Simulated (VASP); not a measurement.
AcP: single point with PBEsol

AcP:

```
Ac P
1.0
     3.76274    0.00000    0.00000
     0.00000    3.76274    0.00000
     0.00000    0.00000    3.76274
Ac P
1 1
Direct
  0.00000 0.00000 0.00000
  0.50000 0.50000 0.50000
```

* Program: VASP 6.6.1
* Task: single point
* Functional: PBEsol
* Potentials or basis: VASP PAW PBE potentials, release 64 (Ac, P)
* Cutoff: 520 eV
* k mesh: 8 × 8 × 8
* Occupations: gaussian, width 0.05 eV
* Spin: no spin polarisation

The pressure is -2.6 GPa. The band gap on the k mesh is zero (bands 8 and 9 overlap by 0.44 eV).

Levels at points of the mesh, in eV from the Fermi level:
| k point | band 4 | band 5 | band 6 | band 7 | band 8 | band 9 | band 10 | band 11 | band 12 | band 13 |
| --- | --- | --- | --- | --- | --- | --- | --- | --- | --- | --- |
| (0.00, 0.00, 0.00) | -14.34 | -10.02 | -0.66 | -0.66 | 0.21 | 0.21 | 0.21 | 3.21 | 5.06 | 5.06 |
| (0.50, 0.00, 0.00) | -14.19 | -8.17 | -4.27 | -0.86 | -0.86 | 0.47 | 2.73 | 4.54 | 4.82 | 4.82 |
| (0.50, 0.50, 0.00) | -14.07 | -9.03 | -1.53 | -1.53 | -0.15 | 0.24 | 2.73 | 2.73 | 2.78 | 4.79 |
| (0.50, 0.50, 0.50) | -15.17 | -8.14 | -3.75 | -3.75 | -3.75 | 5.01 | 5.01 | 5.01 | 6.34 | 6.34 |

Run time: 44 s on 1 thread of Intel(R) Xeon(R) Platinum 8259CL CPU @ 2.50GHz (Skylake/Cascade Lake), with other jobs on the host, peak memory 0.18 GiB.

Caveat: the PAW data sets were made with another functional, which shifts forces and pressure a little; spin-orbit coupling is left out, which moves the levels of the heavy elements.
